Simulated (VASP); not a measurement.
Input of a VASP 6.6.1 run:

Contents of POSCAR:

```
V
1.0
    2.6215415862      0.0000000000      0.0000000000
   -1.3107707930      2.2703216106      0.0000000000
    0.0000000000      0.0000000000      4.7546172825
V
2
Direct
    0.3333333333      0.6666666667      0.2500000000
    0.6666666667      0.3333333333      0.7500000000
```

Contents of INCAR.step1:

```
PREC = Accurate ; ENCUT = 520
ISMEAR = -1 ; SIGMA = 0.05
LREAL = False ; LASPH = True
NELM = 150 ; ISPIN = 2
MAGMOM = 2 2 ; LMAXMIX = 4
NBANDS = 24 ; GGA = PE
ALGO = Normal ; EDIFF = 1E-4
LWAVE = True ; LCHARG = False
```

Contents of INCAR.step2:

```
PREC = Accurate ; ENCUT = 520
EDIFF = 1E-6 ; ISMEAR = -1
SIGMA = 0.05 ; LREAL = False
LASPH = True ; NELM = 150
ALGO = Normal ; ISIF = 2
LWAVE = False ; LCHARG = False
ISPIN = 2 ; MAGMOM = 2 2
LORBIT = 11 ; LMAXMIX = 4
METAGGA = R2SCAN ; LMIXTAU = True
NBANDS = 24 ; ISTART = 1
```

File KPOINTS:

```
Automatic mesh
0
Gamma
  12 12 6
```

Potentials or basis: VASP PAW PBE potentials, release 64 (V_sv).

Command:

```sh
$ cat potpaw_PBE.64/V_sv/POTCAR > POTCAR
$ cp INCAR.step1 INCAR
$ mpirun -np 1 vasp_std > vasp.out
$ cp INCAR.step2 INCAR
$ mpirun -np 1 vasp_std > vasp.out
```

Task: Estimate the pressure.

Result: -5.9 GPa.

Task: What does it give for the band gap on the k mesh?

Result: Zero (filled and empty bands overlap).

Task: Estimate the net moment.

Result: 0.00 μB per cell.

Stress tensor (GPa, compression positive):
```
-5.47  0.00  0.00
 0.00 -5.47  0.00
 0.00  0.00 -6.85
```

Caveat: the cell stands under tension; the moments typed at the start vanished in this run; the PAW data sets were made with another functional, which shifts forces and pressure a little.

Cost: the r2SCAN single point behind this (2 atoms in its input) needed 4.3 min of wall time on one MPI rank of Intel Xeon Platinum 8259CL (Skylake/Cascade Lake). The host was shared with other jobs.
